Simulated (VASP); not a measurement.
The system is Si4Cl.

```
Si Cl
1.0
    -2.70231    2.70231    3.08254
     2.70231   -2.70231    3.08254
     2.70231    2.70231   -3.08254
Si Cl
4 1
Direct
  0.17178 0.17178 0.34357
  0.82822 0.82822 0.65643
  0.17178 0.82822 0.00000
  0.82822 0.17178 0.00000
  0.50000 0.50000 0.00000
```

The cell was generated, and may not be a known phase.

- Program: VASP 6.6.1
- Task: relaxation of cell and atoms
- Functional: PBE
- Potentials or basis: VASP PAW PBE potentials, release 64 (Si, Cl)
- Cutoff: 500 eV
- k mesh: 4 × 4 × 4
- Occupations: gaussian, width 0.2 eV
- Spin: no spin polarisation

At the start: pressure 48.4 GPa; volume 18.01 Å³/atom.

**Question.** How do energy, volume and symmetry change on relaxing?

**Answer.** Over 19 steps the energy falls by 1939.8 meV/atom and the volume is 20.11 Å³/atom (+11.7 %); space group I4/mmm (No. 139, to 0.1 Å) before and after.

Step by step:
```tsv
step	energy change (eV)	largest force (eV/Å)	pressure (GPa)	volume (Å³)
1	0.0000	14.2998	48.41	90.04
2	-3.5909	0.1613	-6.50	175.45
3	-3.7383	0.1731	-6.68	170.42
4	-3.8837	0.2045	-6.85	165.67
5	-6.0678	1.5789	-7.24	124.90
6	-7.2241	1.0594	-1.27	106.74
7	-7.2112	0.4454	2.14	102.88
8	-7.2397	0.8728	-0.18	105.34
9	-7.2405	0.8247	0.09	105.02
10	-7.7796	0.4473	-2.58	105.51
11	-8.6455	0.0570	-4.73	105.32
12	-9.6323	0.5910	-1.35	100.93
13	-9.6408	0.6084	-0.76	100.45
14	-9.6297	0.6504	0.57	99.40
15	-9.6433	0.6165	-0.40	100.15
16	-9.6870	0.2253	1.37	99.01
17	-9.6957	0.0261	0.75	99.33
18	-9.6974	0.0052	-0.55	101.41
19	-9.6988	0.0124	-0.04	100.56
```

Final structure:
```cif
data_structure
_symmetry_space_group_name_H-M 'P 1'
_symmetry_Int_Tables_number 1
_cell_length_a 5.3002
_cell_length_b 5.3002
_cell_length_c 5.3002
_cell_angle_alpha 99.361
_cell_angle_beta 99.361
_cell_angle_gamma 132.430
_cell_volume 100.56
loop_
_atom_site_label
_atom_site_type_symbol
_atom_site_fract_x
_atom_site_fract_y
_atom_site_fract_z
_atom_site_occupancy
Si1 Si 0.18134 0.18134 0.36269 1
Si2 Si 0.81866 0.81866 0.63731 1
Si3 Si 0.18134 0.81866 0.00000 1
Si4 Si 0.81866 0.18134 0.00000 1
Cl1 Cl 0.50000 0.50000 0.00000 1
```

Caveat: the k points lie up to 0.43 Å⁻¹ apart in the final cell, too coarse for converged energies and pressures of a metal; an odd number of electrons without spin polarisation forces a metal; a magnetic or distorted state may lie lower.

Run time: the PBE cell relaxation behind this (5 atoms in its input) needed 4.7 min of wall time on one MPI rank of Intel Xeon (Emerald Rapids). Command: `mpirun -np 1 vasp_std > vasp.out`. The host was shared with other jobs.
